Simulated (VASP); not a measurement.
B2AsN, 4 atoms in the cell. It takes space group R3m (No. 160, trigonal). The conventional cell has a = 3.020 Å, b = 3.020 Å, c = 14.854 Å, α = 90.00°, β = 90.00°, γ = 120.00°. N (site symmetry 3m) has 4 B at 1.57 to 1.81 Å within 2.1 Å. Within 2.6 Å of As (site symmetry 3m) lie 4 B at 1.94 to 2.05 Å. B (site symmetry 3m) has 3 N at 1.81 Å and 1 As at 2.05 Å within 2.4 Å. Within 2.1 Å of B (site symmetry 3m) lie 1 N at 1.57 Å and 3 As at 1.94 Å. 

```yaml
Program: VASP 6.6.1
Task: single point
Functional: r2SCAN
Potentials_or_basis: VASP PAW PBE potentials, release 64 (N, As, B)
Cutoff: 660 eV
k_mesh: 6 × 6 × 6
Occupations: methfessel-paxton, width 0.05 eV
Spin: no spin polarisation
Dipole_correction: no
Further_INCAR_settings: ALGO = Normal; EDIFF = 1e-06; NBANDS = 16
```

Potentials or basis: VASP PAW PBE potentials, release 64 (N, As, B).

Launch:

```sh
$ cat potpaw_PBE.64/N/POTCAR potpaw_PBE.64/As/POTCAR potpaw_PBE.64/B/POTCAR > POTCAR
$ cp INCAR.step1 INCAR
$ mpirun -np 1 vasp_std > vasp.out
$ cp INCAR.step2 INCAR
$ mpirun -np 1 vasp_std > vasp.out
```

Hardware: 1 thread of Intel(R) Xeon(R) Processor (Emerald Rapids) (shared host).

Problem. How long does it take, and how much memory?

Solution. Wall time 4 min on 1 thread of Intel(R) Xeon(R) Processor (Emerald Rapids), on a shared host, peak memory 0.38 GiB. Counts: k points 32.
